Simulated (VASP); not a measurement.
# Zr5F (P-6m2) in VASP: further runs

Runs on Zr5F. Level: PBE. Tasks: single point.

All numbers are computed with VASP 6.6.1; they aren't measurements. Logs are shortened: lines on timing, memory, paths and dates and some standing lists are left out, and cuts for length are marked.

## 1. The cell of the first run

The structure is hexagonal, space group P-6m2 (No. 187). The conventional cell has a = 3.196 Å, b = 3.196 Å, c = 13.936 Å, α = 90.00°, β = 90.00°, γ = 120.00°. Zr (site symmetry 3m) has 3 F at 2.58 Å and 9 Zr at 3.13 to 3.20 Å within 3.4 Å. Within 4.1 Å of Zr (site symmetry 3m) lie 12 Zr at 3.13 to 3.22 Å. Within 4.2 Å of Zr (site symmetry -6m2) lie 12 Zr at 3.20 to 3.22 Å. F (site symmetry -6m2) has 6 Zr at 2.58 Å and 6 F at 3.20 Å within 3.4 Å.

## 2. Single point, PBE

INCAR reads:

```
PREC = Accurate ; ENCUT = 600
EDIFF = 1E-6 ; ISMEAR = 0
SIGMA = 0.1 ; LREAL = F
LASPH = T ; NELM = 120
ALGO = Normal ; ISIF = 2
LWAVE = F ; LCHARG = F
GGA = PE ; NBANDS = 42
GGA_COMPAT = F
```

KPOINTS reads:

```
regular mesh
0
Gamma
  12 12 4
```

POSCAR reads:

```
Zr5F
1.0
    3.1958934708      0.0000000000      0.0000000000
   -1.5979467354      2.7677249335      0.0000000000
    0.0000000000      0.0000000000     13.9359613156
Zr F
5 1
Direct
    0.6666666667      0.3333333333      0.8710319146
    0.3333333333      0.6666666667      0.6895128697
    0.6666666667      0.3333333333      0.5000000000
    0.3333333333      0.6666666667      0.3104871303
    0.6666666667      0.3333333333      0.1289680854
    0.3333333333      0.6666666667      0.0000000000
```

Potentials or basis: VASP PAW PBE potentials, release 64 (Zr_sv, F).

Launch:

```bash
> cat potpaw_PBE.64/Zr_sv/POTCAR potpaw_PBE.64/F/POTCAR > POTCAR
> mpirun -np 1 vasp_std > vasp.out
```

OUTCAR:

```text
PREC = Accurate
   ENCUT = 600
   EDIFF = 1E-6
   ISMEAR = 0
   LREAL = F
   LASPH = T
   NELM = 120
   ISIF = 2
   GGA = PE

 ion  position               nearest neighbor table
   1  0.667  0.333  0.871-   6 2.58   6 2.58   6 2.58   2 3.13   2 3.13   2 3.13   5 3.59
   2  0.333  0.667  0.690-   1 3.13   1 3.13   1 3.13   3 3.22   3 3.22   3 3.22
   3  0.667  0.333  0.500-   2 3.22   4 3.22   2 3.22   4 3.22   2 3.22   4 3.22
   4  0.333  0.667  0.310-   5 3.13   5 3.13   5 3.13   3 3.22   3 3.22   3 3.22
   5  0.667  0.333  0.129-   6 2.58   6 2.58   6 2.58   4 3.13   4 3.13   4 3.13   1 3.59
   6  0.333  0.667  0.000-   1 2.58   5 2.58   1 2.58   5 2.58   1 2.58   5 2.58

  LATTYP: Found a hexagonal cell.
 ALAT       =     3.1958934708
 C/A-ratio  =     4.3605838064

  Lattice vectors:

 A1 = (   3.1958934708,   0.0000000000,   0.0000000000)
 A2 = (  -1.5979467354,   2.7677249335,   0.0000000000)
 A3 = (   0.0000000000,   0.0000000000,  13.9359613156)

Analysis of symmetry for initial positions (statically):
=====================================================================
 Subroutine PRICEL returns:
 Original cell was already a primitive cell.

 Routine SETGRP: Setting up the symmetry group for a
 hexagonal supercell.

 Subroutine GETGRP returns: Found 12 space group operations
 (whereof 12 operations were pure point group operations)
 out of a pool of 24 trial point group operations.

The static configuration has the point symmetry D_3h.

Analysis of symmetry for dynamics (positions and initial velocities):
=====================================================================
 Subroutine PRICEL returns:
 Original cell was already a primitive cell.

 Routine SETGRP: Setting up the symmetry group for a
 hexagonal supercell.

 Subroutine GETGRP returns: Found 12 space group operations
 (whereof 12 operations were pure point group operations)
 out of a pool of 24 trial point group operations.

The dynamic configuration has the point symmetry D_3h.

 Subroutine INISYM returns: Found 12 space group operations
 (whereof 12 operations are pure point group operations),
 and found     1 'primitive' translations

----------------------------------------------------------------------------------------

                                     Primitive cell

  volume of cell :     123.2685

  direct lattice vectors                    reciprocal lattice vectors
     3.195893471  0.000000000  0.000000000     0.312901544  0.180653790  0.000000000
    -1.597946735  2.767724933  0.000000000     0.000000000  0.361307581  0.000000000
     0.000000000  0.000000000 13.935961316     0.000000000  0.000000000  0.071756801

  length of vectors
     3.195893471  3.195893471 13.935961316     0.361307581  0.361307581  0.071756801

  position of ions in fractional coordinates (direct lattice)
     0.666666667  0.333333333  0.871031915
     0.333333333  0.666666667  0.689512870
     0.666666667  0.333333333  0.500000000
     0.333333333  0.666666667  0.310487130
     0.666666667  0.333333333  0.128968085
     0.333333333  0.666666667  0.000000000

  ion indices of the primitive-cell ions
   primitive index   ion index
                 1           1
                 2           2
                 3           3
                 4           4
                 5           5
                 6           6

----------------------------------------------------------------------------------------

 KPOINTS: regular mesh

Automatic generation of k-mesh.
 Grid dimensions read from file:
 generate k-points for:   12   12    4

 Generating k-lattice:

  Cartesian coordinates                     Fractional coordinates (reciprocal lattice)
     0.026075129  0.015054483  0.000000000     0.083333333  0.000000000  0.000000000
     0.000000000  0.030108965  0.000000000     0.000000000  0.083333333  0.000000000
     0.000000000  0.000000000  0.017939200     0.000000000  0.000000000  0.250000000

  Length of vectors
     0.030108965  0.030108965  0.017939200

  Shift w.r.t. Gamma in fractional coordinates (k-lattice)
     0.000000000  0.000000000  0.000000000

 Subroutine IBZKPT returns following result:
 ===========================================

 Found     57 irreducible k-points:

 Following reciprocal coordinates:
            Coordinates               Weight
  0.000000  0.000000  0.000000      1.000000
  0.083333  0.000000  0.000000      6.000000
  0.166667 -0.000000  0.000000      6.000000
  0.250000  0.000000  0.000000      6.000000
  0.333333  0.000000  0.000000      6.000000
  0.416667 -0.000000  0.000000      6.000000
[... 16 lines left out ...]
  0.250000  0.000000  0.250000     12.000000
  0.333333  0.000000  0.250000     12.000000
 [... further k-points ...]
   k-points           NKPTS =     57   k-points in BZ     NKDIM =     57   number of bands    NBANDS=     42
   number of dos      NEDOS =    301   number of ions     NIONS =      6
   total plane-waves  NPLWV =  87808
   dimension x,y,z NGX =    28 NGY =   28 NGZ =  112
   dimension x,y,z NGXF=    56 NGYF=   56 NGZF=  224
   ions per type =               5   1
   NGX,Y,Z   is equivalent  to a cutoff of  14.57, 14.57, 13.36 a.u.
   NGXF,Y,Z  is equivalent  to a cutoff of  29.13, 29.13, 26.72 a.u.
 SYSTEM =  unknown system
   PREC   = accura    normal or accurate (medium, high low for compatibility)
   ISTART =      0    job   : 0-new  1-cont  2-samecut
   ICHARG =      2    charge: 1-file 2-atom 10-const
   ISPIN  =      1    spin polarized calculation?
   LNONCOLLINEAR =      F non collinear calculations
   LSORBIT =      F    spin-orbit coupling
   LASPH  =      T    aspherical Exc in radial PAW
   ENCUT  =  600.0 eV  44.10 Ry    6.64 a.u.   6.38  6.38 27.83*2*pi/ulx,y,z
   NELM   =    120;   NELMIN=  2; NELMDL= -5     # of ELM steps
   EDIFF  = 0.1E-05   stopping-criterion for ELM
   LREAL  =      F    real-space projection
   EDIFFG = 0.1E-04   stopping-criterion for IOM
   NSW    =      0    number of steps for IOM
   IBRION =     -1    ionic relax: 0-MD 1-quasi-New 2-CG
   NFREE  =      0    steps in history (QN), initial steepest desc. (CG)
   ISIF   =      2    stress and relaxation
   ISYM   =      2    0-nonsym 1-usesym 2-fastsym
   POTIM  = 0.5000    time-step for ionic-motion
   TEBEG  =    0.0;   TEEND  =   0.0 temperature during run
   PSTRESS=    0.0 pullay stress
   NELECT =      67.0000    total number of electrons
   NUPDOWN=      -1.0000    fix difference up-down
   EMIN   =  10.00;   EMAX   =-10.00  energy-range for DOS
   EFERMI =   0.00;   METHOD = LEGACY
   ISMEAR =     0;   SIGMA  =   0.10  broadening in eV -4-tet -1-fermi 0-gaus
   EFERMI_NEDOS =   21; number of points for ismear=-14 and -15
   IALGO  =     38    algorithm
   IMIX   =      4    mixing-type and parameters
     AMIX     =   0.40;   BMIX     =  1.00
     AMIX_MAG =   1.60;   BMIX_MAG =  1.00
  volume/ion in A,a.u.               =      20.54       138.64
  Fermi-wavevector in a.u.,A,eV,Ry     =   1.336028  2.524728 24.286020  1.784972
  Thomas-Fermi vector in A             =   2.464687
   LORBIT       =      0    0 simple, 1 ext, 2 COOP (PROOUT), +10 PAW based schemes
   GGA     = PE    functional components
   LHFCALC =     F    Hartree Fock is set to
   AEXX    =    0.0000 exact exchange contribution
   IVDW    =     0    specifies the selected vdW correction
   LEPSILON=     F    determine dielectric tensor
   LRPA    =     F    only Hartree local field effects (RPA)
 non-spin polarized calculation
 Gauss-broadening in eV      SIGMA  =   0.10
  energy-cutoff  :      600.00
  volume of cell :      123.27
 maximum number of plane-waves:      4148
 NGX is ok and might be reduce to    28

 number of electron      67.0000000 magnetization

 Free energy of the ion-electron system (eV)
  ---------------------------------------------------
  ext. energy  EPLUGINS =         0.00000000
  ---------------------------------------------------
  free energy    TOTEN  =       -47.69577038 eV

  energy without entropy =      -47.65839341  energy(sigma->0) =      -47.67708189

 E-fermi :   9.0591     XC(G=0): -11.0857

 val. band max:        9.0578589859   @ k =   0.3333   0.3333   0.5000
 cond. band min:       9.0716019991   @ k =   0.0833   0.0833   0.5000
 fundamental gap:      0.0137430133
 Fermi energy:         9.0591437422

 k-point     1 :       0.0000    0.0000    0.0000
  band No.  band energies     occupation
      1     -40.1943      2.00000
      2     -40.1868      2.00000
      3     -39.6854      2.00000
      4     -39.6361      2.00000
      5     -39.5919      2.00000
      6     -18.8635      2.00000
[... 34 lines left out ...]
     41      10.4024      0.00000
     42      10.4510      0.00000

 k-point     2 :       0.0833    0.0000    0.0000
  band No.  band energies     occupation
      1     -40.1877      2.00000
      2     -40.1802      2.00000
      3     -39.6778      2.00000
      4     -39.6300      2.00000
      5     -39.5870      2.00000
      6     -18.8401      2.00000
[... 34 lines left out ...]
     41      10.1259      0.00000
     42      10.2218      0.00000

 k-point     3 :       0.1667   -0.0000    0.0000
  band No.  band energies     occupation
      1     -40.1694      2.00000
      2     -40.1621      2.00000
      3     -39.6565      2.00000
      4     -39.6130      2.00000
      5     -39.5739      2.00000
      6     -18.7758      2.00000
[... 34 lines left out ...]
     41      10.5928      0.00000
     42      10.6367      0.00000

 k-point     4 :       0.2500    0.0000    0.0000
  band No.  band energies     occupation
      1     -40.1442      2.00000
      2     -40.1373      2.00000
      3     -39.6265      2.00000
      4     -39.5897      2.00000
      5     -39.5566      2.00000
      6     -18.6935      2.00000
[... 844 lines left out ...]
     41      10.5458      0.00000
     42      10.5954      0.00000

 k-point    23 :       0.2500    0.0000    0.2500
  band No.  band energies     occupation
      1     -40.1442      2.00000
      2     -40.1373      2.00000
      3     -39.6265      2.00000
      4     -39.5897      2.00000
      5     -39.5566      2.00000
      6     -18.6935      2.00000
[... 34 lines left out ...]
     41      10.7809      0.00000
     42      11.0510      0.00000

 k-point    24 :       0.3333    0.0000    0.2500
  band No.  band energies     occupation
      1     -40.1189      2.00000
      2     -40.1123      2.00000
      3     -39.5948      2.00000
      4     -39.5663      2.00000
      5     -39.5408      2.00000
      6     -18.6608      2.00000
[... 34 lines left out ...]
     41      11.1777      0.00000
     42      11.3458      0.00000

 [... further k-points ...]

------------------------ aborting loop because EDIFF is reached ----------------------------------------

  FORCE on cell =-STRESS in cart. coord.  units (eV):
  Direction    XX          YY          ZZ          XY          YZ          ZX
  --------------------------------------------------------------------------------------
  -------------------------------------------------------------------------------------
  Total       -0.0084811     -0.0084811     -0.0169334      0.0000000     -0.0000000     -0.0000000
  in kB       -0.1102324     -0.1102324     -0.2200906      0.0000000     -0.0000000     -0.0000000
  external PRESSURE =      -0.1468518 kB  Pullay stress =       0.0000000 kB

 VOLUME and BASIS-vectors are now :
 -----------------------------------------------------------------------------
  energy-cutoff  :      600.00
  volume of cell :      123.27
      direct lattice vectors                 reciprocal lattice vectors
     3.195893471  0.000000000  0.000000000     0.312901544  0.180653790  0.000000000
    -1.597946735  2.767724933  0.000000000     0.000000000  0.361307581  0.000000000
     0.000000000  0.000000000 13.935961316     0.000000000  0.000000000  0.071756801

 POSITION                                       TOTAL-FORCE (eV/Angst)
 -----------------------------------------------------------------------------------
      1.59795      0.92257     12.13867        -0.000000      0.000000     -0.008695
     -0.00000      1.84515      9.60902        -0.000000     -0.000000      0.002043
      1.59795      0.92257      6.96798         0.000000      0.000000     -0.000000
     -0.00000      1.84515      4.32694        -0.000000     -0.000000     -0.002043
      1.59795      0.92257      1.79729        -0.000000      0.000000      0.008695
     -0.00000      1.84515      0.00000         0.000000     -0.000000     -0.000000
 -----------------------------------------------------------------------------------
    total drift:                                0.000000     -0.000000      0.000000

  FREE ENERGIE OF THE ION-ELECTRON SYSTEM (eV)
  ---------------------------------------------------
  free  energy   TOTEN  =       -47.6957703751 eV

  energy  without entropy=      -47.6583934086  energy(sigma->0) =      -47.67708189
```

Run time: 5.5 min. Hardware: 1 thread of Intel Xeon 6975P-C (Granite Rapids), shared host; peak memory 0.44 GiB.

What came out:

| Quantity | Value |
| --- | --- |
| Free energy | -47.6958 eV |
| Pressure | 0.0 GPa |
| Largest force | 0.009 eV/Å |
| Band gap on the k mesh | zero (an odd number of electrons rules out a gap without spin polarisation) |

Forces in eV/Å, atoms in the order of the input:
```
Zr   0.000  0.000 -0.009
Zr   0.000  0.000  0.002
Zr   0.000  0.000  0.000
Zr   0.000  0.000 -0.002
Zr   0.000  0.000  0.009
F    0.000  0.000  0.000
```

## 3. Single point, PBE, collinear spin

This run uses another cell than the first one, of 20.45 Å³/atom.

INCAR reads:

```
PREC = Accurate
ENCUT = 600
EDIFF = 1E-6
ISMEAR = 0
SIGMA = 0.1
LREAL = F
LASPH = T
NELM = 200
ALGO = Normal
ISIF = 2
LWAVE = F
LCHARG = T
ISPIN = 2
MAGMOM = 1 1 1 1 1 0
LORBIT = 11
LMAXMIX = 4
GGA = PE
LELF = T
LVHAR = T
NBANDS = 46
GGA_COMPAT = F
```

KPOINTS reads:

```
Automatic mesh
0
Gamma
  6 6 2
```

POSCAR reads:

```
Zr5F
1.0
    3.1722545989      0.0000000000      0.0000000000
   -1.5861272994      2.7472530699      0.0000000000
    0.0000000000      0.0000000000     14.0790229842
Zr F
5 1
Direct
    0.6666666667      0.3333333333      0.8709413789
    0.3333333333      0.6666666667      0.6881342364
    0.6666666667      0.3333333333      0.5000000000
    0.3333333333      0.6666666667      0.3118657636
    0.6666666667      0.3333333333      0.1290586211
    0.3333333333      0.6666666667      0.0000000000
```

Potentials or basis: VASP PAW PBE potentials, release 64 (Zr_sv, F).

Launch:

```bash
> cat potpaw_PBE.64/Zr_sv/POTCAR potpaw_PBE.64/F/POTCAR > POTCAR
> mpirun -np 1 vasp_std > vasp.out
```

Run time: 4.3 min. Hardware: 1 thread of Intel Xeon 6975P-C (Granite Rapids), shared host; peak memory 0.42 GiB.

The run converged. Its results:

```yaml
Free_energy: -47.7056 eV
Pressure: 0.0 GPa
Largest_force: 0.013 eV/Å
Net_moment: 0.00 μB per cell
Valence_electrons_inside_the_program's_atomic_spheres: Zr 9.85, 9.84, 9.86 (each value once); F 6.05
```

Forces on the atoms (eV/Å):
```
Zr   0.000  0.000  0.000
Zr   0.000  0.000  0.013
Zr   0.000  0.000  0.000
Zr   0.000  0.000 -0.013
Zr   0.000  0.000  0.000
F    0.000  0.000  0.000
```

Stress tensor (GPa, compression positive):
```
-0.06  0.00  0.00
 0.00 -0.06  0.00
 0.00  0.00  0.14
```

Levels at points of the mesh, in eV from the Fermi level:
Spin up:
```
           k point  band 31  band 32  band 33  band 34  band 35  band 36
(0.00, 0.00, 0.00)     0.16     0.40     0.50     0.64     0.64     0.78
(0.50, 0.00, 0.00)    -1.56    -1.06    -0.82     0.57     0.85     0.93
(0.00, 0.00, 0.50)     0.01     0.11     0.58     0.67     0.67     0.78
(0.50, 0.00, 0.50)    -1.38    -1.14    -0.60     0.30     0.95     0.98
```
Spin down:
```
           k point  band 31  band 32  band 33  band 34  band 35  band 36
(0.00, 0.00, 0.00)     0.16     0.40     0.50     0.64     0.64     0.78
(0.50, 0.00, 0.00)    -1.56    -1.06    -0.82     0.57     0.85     0.93
(0.00, 0.00, 0.50)     0.01     0.11     0.58     0.67     0.67     0.78
(0.50, 0.00, 0.50)    -1.38    -1.14    -0.60     0.30     0.95     0.98
```

Caveat: the k points lie up to 0.38 Å⁻¹ apart.
